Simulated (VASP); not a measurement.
# Rh (I4/mmm) in VASP: further runs

Runs on Rh. Level: r2SCAN. Tasks: single point.

Program: VASP 6.6.1. These are calculated values, not measurements. Logs are shortened: lines on timing, memory, paths and dates and some standing lists are left out, and cuts for length are marked.

**1. The cell of the first run**

It takes space group I4/mmm (No. 139, tetragonal). The conventional cell has a = 2.689 Å, b = 2.689 Å, c = 3.917 Å, α = 90.00°, β = 90.00°, γ = 90.00°. Within 3.5 Å of Rh (site symmetry 4/mmm) lie 12 Rh at 2.69 to 2.73 Å.

**2. Single point, r2SCAN (strain +0.000 along x and y, +0.030 along z)**

Contents of POSCAR:

```
Rh
1.0
    0.0000000000      1.9015500000      1.9585965000
    1.9015500000      0.0000000000      1.9585965000
    1.9015500000      1.9015500000      0.0000000000
Rh
1
Direct
    0.0000000000      0.0000000000      0.0000000000
```

Contents of INCAR.step1:

```
PREC     = Accurate       # precision mode
ENCUT    = 680            # plane-wave cutoff, eV
ISMEAR   = 0              # smearing method
SIGMA    = 0.15           # smearing width, eV
LREAL    = False          # projectors in reciprocal space
LASPH    = True           # aspherical terms in the spheres
NELM     = 120            # most SCF steps
NBANDS   = 14             # bands
GGA      = PE             # functional
ALGO     = Normal         # electronic algorithm
EDIFF    = 1E-5           # SCF threshold, eV
LWAVE    = True           # write WAVECAR
LCHARG   = False          # write CHGCAR
GGA_COMPAT= False
```

Contents of INCAR.step2:

```
PREC     = Accurate       # precision mode
ENCUT    = 680            # plane-wave cutoff, eV
EDIFF    = 1E-6           # SCF threshold, eV
ISMEAR   = 0              # smearing method
SIGMA    = 0.15           # smearing width, eV
LREAL    = False          # projectors in reciprocal space
LASPH    = True           # aspherical terms in the spheres
NELM     = 120            # most SCF steps
ALGO     = Normal         # electronic algorithm
ISIF     = 2              # what is computed and relaxed
LWAVE    = False          # write WAVECAR
LCHARG   = False          # write CHGCAR
METAGGA  = R2SCAN         # meta-GGA
LMIXTAU  = True         
NBANDS   = 14             # bands
ISTART   = 1            
GGA_COMPAT= False
```

Contents of KPOINTS:

```
regular mesh
0
Gamma
  22 22 22
```

Potentials or basis: VASP PAW PBE potentials, release 64 (Rh_sv_GW).

Command:

```console
$ cat potpaw_PBE.64/Rh_sv_GW/POTCAR > POTCAR
$ cp INCAR.step1 INCAR
$ mpirun -np 1 vasp_std > vasp.out
$ cp INCAR.step2 INCAR
$ mpirun -np 1 vasp_std > vasp.out
```

OUTCAR:

```text
PREC = Accurate
   ENCUT = 680
   EDIFF = 1E-6
   ISMEAR = 0
   LREAL = False
   LASPH = True
   NELM = 120
   ISIF = 2
   METAGGA = R2SCAN
   ISTART = 1

 ion  position               nearest neighbor table
   1  0.000  0.000  0.000-

  LATTYP: Found a body centered tetragonal cell.
 ALAT       =     2.6891977995
 C/A-ratio  =     1.4566399692

  Lattice vectors:

 A1 = (  -1.9015500000,   0.0000000000,   1.9585965000)
 A2 = (   1.9015500000,   0.0000000000,   1.9585965000)
 A3 = (   0.0000000000,   1.9015500000,  -1.9585965000)

Analysis of symmetry for initial positions (statically):
=====================================================================
 Subroutine PRICEL returns:
 Original cell was already a primitive cell.

 Routine SETGRP: Setting up the symmetry group for a
 body centered tetragonal supercell.

 Subroutine GETGRP returns: Found 16 space group operations
 (whereof 16 operations were pure point group operations)
 out of a pool of 16 trial point group operations.

The static configuration has the point symmetry D_4h.

Analysis of symmetry for dynamics (positions and initial velocities):
=====================================================================
 Subroutine PRICEL returns:
 Original cell was already a primitive cell.

 Routine SETGRP: Setting up the symmetry group for a
 body centered tetragonal supercell.

 Subroutine GETGRP returns: Found 16 space group operations
 (whereof 16 operations were pure point group operations)
 out of a pool of 16 trial point group operations.

The dynamic configuration has the point symmetry D_4h.

 Subroutine INISYM returns: Found 16 space group operations
 (whereof 16 operations are pure point group operations),
 and found     1 'primitive' translations

----------------------------------------------------------------------------------------

                                     Primitive cell

  volume of cell :      14.1641

  direct lattice vectors                    reciprocal lattice vectors
     0.000000000  1.901550000  1.958596500    -0.262943388  0.262943388  0.255284843
     1.901550000  0.000000000  1.958596500     0.262943388 -0.262943388  0.255284843
     1.901550000  1.901550000  0.000000000     0.262943388  0.262943388 -0.255284843

  length of vectors
     2.729833814  2.729833814  2.689197800     0.451052992  0.451052992  0.451052992

  position of ions in fractional coordinates (direct lattice)
     0.000000000  0.000000000  0.000000000

[... 83 lines left out ...]
   POTIM  = 0.5000    time-step for ionic-motion
   TEBEG  =    0.0;   TEEND  =   0.0 temperature during run
   PSTRESS=    0.0 pullay stress
   NELECT =      17.0000    total number of electrons
   NUPDOWN=      -1.0000    fix difference up-down
   EMIN   =  10.00;   EMAX   =-10.00  energy-range for DOS
   EFERMI =   0.00;   METHOD = LEGACY
   ISMEAR =     0;   SIGMA  =   0.15  broadening in eV -4-tet -1-fermi 0-gaus
   EFERMI_NEDOS =   21; number of points for ismear=-14 and -15
   IALGO  =     38    algorithm
   IMIX   =      4    mixing-type and parameters
     AMIX     =   0.40;   BMIX     =  1.00
     AMIX_MAG =   1.60;   BMIX_MAG =  1.00
  volume/ion in A,a.u.               =      14.16        95.58
  Fermi-wavevector in a.u.,A,eV,Ry     =   1.739780  3.287707 41.182579  3.026834
  Thomas-Fermi vector in A             =   2.812555
   LORBIT       =      0    0 simple, 1 ext, 2 COOP (PROOUT), +10 PAW based schemes
   METAGGA = R2SCAN    functional components
   LHFCALC =     F    Hartree Fock is set to
   AEXX    =    0.0000 exact exchange contribution
   IVDW    =     0    specifies the selected vdW correction
   LEPSILON=     F    determine dielectric tensor
   LRPA    =     F    only Hartree local field effects (RPA)
 non-spin polarized calculation
 Gauss-broadening in eV      SIGMA  =   0.15
  energy-cutoff  :      680.00
  volume of cell :       14.16
 maximum number of plane-waves:       588
   NGX = 11   NGY = 11   NGZ = 11

 number of electron      16.9999999 magnetization

 Free energy of the ion-electron system (eV)
  ---------------------------------------------------
  ext. energy  EPLUGINS =         0.00000000
  ---------------------------------------------------
  free energy    TOTEN  =       -23.27611425 eV

  energy without entropy =      -23.26092902  energy(sigma->0) =      -23.26852163

 E-fermi :  10.1721     XC(G=0): -15.0496

 val. band max:       10.1707212827   @ k =  -0.4545   0.0000   0.4091
 cond. band min:      10.1739264864   @ k =   0.3636   0.0455   0.0000
 fundamental gap:      0.0032052037
 Fermi energy:        10.1720704496

 k-point     1 :       0.0000    0.0000    0.0000
  band No.  band energies     occupation
      1     -70.8961      2.00000
      2     -37.5746      2.00000
      3     -37.5579      2.00000
      4     -37.5579      2.00000
      5       2.2540      2.00000
      6       6.9488      2.00000
      7       7.2724      2.00000
      8       7.2724      2.00000
      9       8.9569      2.00000
     10       9.3405      2.00000
     11      26.6926      0.00000
     12      31.5865      0.00000
     13      32.4594      0.00000
     14      32.4594      0.00000
[... 377 lines left out ...]
      1     -70.7880      2.00000
      2     -38.2586      2.00000
      3     -37.6920      2.00000
      4     -37.6405      2.00000
      5       4.1834      2.00000
      6       6.8634      2.00000
      7       7.2684      2.00000
      8      10.0389      1.79066
      9      10.5778      0.00013
     10      11.8224      0.00000
     11      19.1420      0.00000
     12      26.3707      0.00000
     13      31.3905      0.00000
     14      32.3233      0.00000

 [... further k-points ...]

------------------------ aborting loop because EDIFF is reached ----------------------------------------

  FORCE on cell =-STRESS in cart. coord.  units (eV):
  Direction    XX          YY          ZZ          XY          YZ          ZX
  --------------------------------------------------------------------------------------
  -------------------------------------------------------------------------------------
  Total       -0.5123080     -0.5123080     -1.1081160      0.0000000      0.0000000      0.0000000
  in kB      -57.9497075    -57.9497075   -125.3445129      0.0000000      0.0000000      0.0000000
  external PRESSURE =     -80.4146426 kB  Pullay stress =       0.0000000 kB

 VOLUME and BASIS-vectors are now :
 -----------------------------------------------------------------------------
  energy-cutoff  :      680.00
  volume of cell :       14.16
      direct lattice vectors                 reciprocal lattice vectors
     0.000000000  1.901550000  1.958596500    -0.262943388  0.262943388  0.255284843
     1.901550000  0.000000000  1.958596500     0.262943388 -0.262943388  0.255284843
     1.901550000  1.901550000  0.000000000     0.262943388  0.262943388 -0.255284843

 POSITION                                       TOTAL-FORCE (eV/Angst)
 -----------------------------------------------------------------------------------
      0.00000      0.00000      0.00000         0.000000     -0.000000      0.000000
 -----------------------------------------------------------------------------------
    total drift:                                0.000000      0.000000      0.000000

  FREE ENERGIE OF THE ION-ELECTRON SYSTEM (eV)
  ---------------------------------------------------
  free  energy   TOTEN  =       -23.2761142496 eV

  energy  without entropy=      -23.2609290180  energy(sigma->0) =      -23.26852163
```

OUTCAR.step1:

```text
PREC = Accurate
   ENCUT = 680
   ISMEAR = 0
   LREAL = False
   LASPH = True
   NELM = 120
[... 623 lines left out ...]

 POSITION                                       TOTAL-FORCE (eV/Angst)
 -----------------------------------------------------------------------------------
      0.00000      0.00000      0.00000         0.000000     -0.000000      0.000000
 -----------------------------------------------------------------------------------
    total drift:                               -0.000000      0.000000      0.000000

  FREE ENERGIE OF THE ION-ELECTRON SYSTEM (eV)
  ---------------------------------------------------
  free  energy   TOTEN  =        -6.4118229328 eV

  energy  without entropy=       -6.3960207902  energy(sigma->0) =       -6.40392186
```

Run time: 8.7 min. Hardware: 1 thread of Intel Xeon Platinum 8559C (Emerald Rapids), shared host; peak memory 0.42 GiB.

What came out:

- Free energy: -23.2761 eV
- Pressure: -8.0 GPa
- Band gap on the k mesh: zero (an odd number of electrons rules out a gap without spin polarisation)

Levels at points of the mesh, in eV from the Fermi level:
```tsv
k point	band 5	band 6	band 7	band 8	band 9	band 10	band 11	band 12
(0.00, 0.00, 0.00)	-7.92	-3.22	-2.90	-2.90	-1.22	-0.83	16.52	21.41
(0.50, 0.00, 0.00)	-6.06	-3.28	-2.96	0.49	0.64	0.95	8.80	16.08
(0.50, 0.50, 0.00)	-6.23	-5.87	0.51	0.98	0.98	3.03	11.95	14.16
(0.50, 0.00, 0.50)	-6.24	-5.88	0.47	0.87	1.15	3.67	12.79	13.46
```

Caveat: the cell differs from its parent crystal (strain +0.000 along x and y, +0.030 along z); the stress differs along the axes, from -13 to -6 GPa; the PAW data sets were made with another functional, which shifts forces and pressure a little.

**3. Single point, r2SCAN (strain +0.015 along x and y, +0.000 along z)**

Contents of POSCAR:

```
Rh
1.0
    0.0000000000      1.9300732500      1.9015500000
    1.9300732500      0.0000000000      1.9015500000
    1.9300732500      1.9300732500      0.0000000000
Rh
1
Direct
    0.0000000000      0.0000000000      0.0000000000
```

Contents of INCAR.step1:

```
SYSTEM = Rh
PREC = Accurate
ENCUT = 680
ISMEAR = 0
SIGMA = 0.15
LREAL = .FALSE.
LASPH = .TRUE.
NELM = 120
NBANDS = 14
GGA = PE
ALGO = Normal
EDIFF = 1E-5
LWAVE = .TRUE.
LCHARG = .FALSE.
GGA_COMPAT = .FALSE.
```

Contents of INCAR.step2:

```
SYSTEM = Rh
PREC = Accurate
ENCUT = 680
EDIFF = 1E-6
ISMEAR = 0
SIGMA = 0.15
LREAL = .FALSE.
LASPH = .TRUE.
NELM = 120
ALGO = Normal
ISIF = 2
LWAVE = .FALSE.
LCHARG = .FALSE.
METAGGA = R2SCAN
LMIXTAU = .TRUE.
NBANDS = 14
ISTART = 1
GGA_COMPAT = .FALSE.
```

Contents of KPOINTS:

```
Automatic mesh
0
G
  22 22 22
  0 0 0
```

Potentials or basis: VASP PAW PBE potentials, release 64 (Rh_sv_GW).

Command:

```console
$ cat potpaw_PBE.64/Rh_sv_GW/POTCAR > POTCAR
$ cp INCAR.step1 INCAR
$ mpirun -np 1 vasp_std > vasp.out
$ cp INCAR.step2 INCAR
$ mpirun -np 1 vasp_std > vasp.out
```

Run time: 8.4 min. Hardware: 1 thread of Intel Xeon Platinum 8259CL at 2.50GHz (Skylake/Cascade Lake), shared host; peak memory 0.42 GiB.

Results (log left out):

| Quantity | Value |
| --- | --- |
| Free energy | -23.2803 eV |
| Pressure | -8.2 GPa |
| Band gap on the k mesh | zero (an odd number of electrons rules out a gap without spin polarisation) |

Stress tensor (GPa, compression positive):
```
-9.29  0.00  0.00
 0.00 -9.29  0.00
 0.00  0.00 -6.00
```

Levels at points of the mesh, in eV from the Fermi level:
```
           k point  band 4  band 5  band 6  band 7  band 8  band 9  band 10  band 11  band 12  band 13
(0.00, 0.00, 0.00)  -47.73   -7.92   -3.06   -3.06   -2.91   -1.11    -0.93    16.51    21.84    21.84
(0.50, 0.00, 0.00)  -47.82   -6.06   -3.20   -3.04    0.52    0.60     0.95     8.79    16.10    21.62
(0.50, 0.50, 0.00)  -48.01   -6.24   -5.89    0.48    1.01    1.01     3.67    12.78    13.60    13.60
(0.50, 0.00, 0.50)  -47.98   -6.23   -5.87    0.49    0.93    1.06     3.34    12.36    13.80    13.96
```

Caveat: the cell differs from its parent crystal (strain +0.015 along x and y, +0.000 along z); the cell stands under tension; the PAW data sets were made with another functional, which shifts forces and pressure a little.

**4. Single point, r2SCAN (strain -0.015 along x and y, +0.000 along z)**

Contents of POSCAR:

```
Rh
1.0
    0.0000000000      1.8730267500      1.9015500000
    1.8730267500      0.0000000000      1.9015500000
    1.8730267500      1.8730267500      0.0000000000
Rh
1
Direct
    0.0000000000      0.0000000000      0.0000000000
```

Contents of INCAR.step1:

```
PREC     = Accurate       # precision mode
ENCUT    = 680            # plane-wave cutoff, eV
ISMEAR   = 0              # smearing method
SIGMA    = 0.15           # smearing width, eV
LREAL    = False          # projectors in reciprocal space
LASPH    = True           # aspherical terms in the spheres
NELM     = 120            # most SCF steps
NBANDS   = 14             # bands
GGA      = PE             # functional
ALGO     = Normal         # electronic algorithm
EDIFF    = 1E-5           # SCF threshold, eV
LWAVE    = True           # write WAVECAR
LCHARG   = False          # write CHGCAR
GGA_COMPAT= False
```

Contents of INCAR.step2:

```
PREC     = Accurate       # precision mode
ENCUT    = 680            # plane-wave cutoff, eV
EDIFF    = 1E-6           # SCF threshold, eV
ISMEAR   = 0              # smearing method
SIGMA    = 0.15           # smearing width, eV
LREAL    = False          # projectors in reciprocal space
LASPH    = True           # aspherical terms in the spheres
NELM     = 120            # most SCF steps
ALGO     = Normal         # electronic algorithm
ISIF     = 2              # what is computed and relaxed
LWAVE    = False          # write WAVECAR
LCHARG   = False          # write CHGCAR
METAGGA  = R2SCAN         # meta-GGA
LMIXTAU  = True         
NBANDS   = 14             # bands
ISTART   = 1            
GGA_COMPAT= False
```

Contents of KPOINTS:

```
regular mesh
0
Gamma
  22 22 22
```

Command:

```console
$ cat potpaw_PBE.64/Rh_sv_GW/POTCAR > POTCAR
$ cp INCAR.step1 INCAR
$ mpirun -np 1 vasp_std > vasp.out
$ cp INCAR.step2 INCAR
$ mpirun -np 1 vasp_std > vasp.out
```

Run time: 8.4 min. Hardware: 1 thread of Intel Xeon Platinum 8259CL at 2.50GHz (Skylake/Cascade Lake), shared host; peak memory 0.41 GiB.

The run converged. Its results:

```yaml
Free_energy: -23.2817 eV
Pressure: 8.6 GPa
Band_gap_on_the_k_mesh: zero (an odd number of electrons rules out a gap without spin polarisation)
```

Stress tensor (GPa, compression positive):
```
9.92 0.00 0.00
0.00 9.92 0.00
0.00 0.00 5.85
```

Levels at points of the mesh, in eV from the Fermi level:
| k point | band 4 | band 5 | band 6 | band 7 | band 8 | band 9 | band 10 | band 11 | band 12 | band 13 |
| --- | --- | --- | --- | --- | --- | --- | --- | --- | --- | --- |
| (0.00, 0.00, 0.00) | -47.84 | -8.37 | -3.43 | -3.25 | -3.25 | -1.22 | -1.01 | 16.44 | 21.92 | 22.42 |
| (0.50, 0.00, 0.00) | -47.95 | -6.58 | -3.52 | -3.34 | 0.58 | 0.67 | 0.88 | 9.44 | 16.05 | 22.15 |
| (0.50, 0.50, 0.00) | -48.15 | -6.82 | -6.43 | 0.56 | 1.10 | 1.10 | 3.31 | 13.00 | 14.34 | 14.34 |
| (0.50, 0.00, 0.50) | -48.16 | -6.83 | -6.44 | 0.54 | 1.04 | 1.19 | 3.65 | 13.44 | 13.96 | 14.15 |

Caveat: the cell differs from its parent crystal (strain -0.015 along x and y, +0.000 along z); the cell stands under pressure; the PAW data sets were made with another functional, which shifts forces and pressure a little.

**5. The runs side by side**

| cell | gap on the mesh (eV) | pressure (GPa) |
| --- | --- | --- |
| a = 2.730, b = 2.730, c = 2.689 Å, angles 60.5, 60.5, 59.0°, 1 atom | none | -8.0 |
| a = 2.709, b = 2.709, c = 2.730 Å, angles 59.8, 59.8, 60.5°, 1 atom | none | -8.2 |
| a = 2.669, b = 2.669, c = 2.649 Å, angles 60.3, 60.3, 59.5°, 1 atom | none | 8.6 |

Alike in all rows: task single point; level r2SCAN; potentials or basis VASP PAW PBE potentials, release 64 (Rh_sv_GW); no spin polarisation; k mesh 22 × 22 × 22; cutoff (eV) 680; smearing gaussian 0.15 eV.

Caveats: the PAW data sets were made with another functional, which shifts forces and pressure a little; the stress differs along the axes, from -13 to -6 GPa (at least some runs); the cell stands under tension (at least some runs); the cell stands under pressure (at least some runs).

Absolute energies hang on the potentials; compare differences alone.
